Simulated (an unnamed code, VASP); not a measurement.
# Ba: VASP beside the unnamed code

```xyz
1
Lattice="1.9411 -3.5990 0.0000 1.9411 3.5990 0.0000 0.0000 0.0000 5.5544" Properties=species:S:1:pos:R:3 pbc="T T T"
Ba    0.0000    0.0000    0.0000
```

Alike in both runs: task single point; functional PBE; k mesh 12 × 12 × 8; occupations gaussian, width 0.1 eV; no spin polarisation.

|  | VASP | unnamed code |
| --- | --- | --- |
| version | VASP 6.6.1 | unnamed code |
| potentials or method | VASP PAW PBE potentials, release 64 (Ba_sv) | scalar-relativistic, plane waves, PAW |
| plane-wave cutoff (eV) | 520 | 420 |
| valence electrons in the cell | 10 | 10 |

|  | VASP | unnamed code | unnamed code less VASP |
| --- | --- | --- | --- |
| gap on the k mesh at the Fermi level (eV) | none | none | - |
| pressure (GPa) | 0.7 | 0.6 | -0.05 |
| traceless stress, the component that is largest in VASP (GPa) | -3.15 | -3.09 | +0.064 |

A gap of «none» marks a metal or a gap that the smearing closes.

Spin-orbit coupling is off throughout.

Run times:

|  | VASP | unnamed code |
| --- | --- | --- |
| wall time | not given | 5.6 s |
| run on | 1 core | 1 thread |
| processor | Intel Xeon 6975P-C (Granite Rapids) | not recorded |
| launch command | `mpirun -np 1 vasp_std > vasp.out` | `dft run input.yaml --threads 1 --pin off --max-ram 1331MiB --backend cpu --events-out ev --progress --plain --runs-dir out` |

Each run was timed once on a host shared with other jobs, which can slow it. A time includes anything else that the run computed. The unnamed code was a development build.
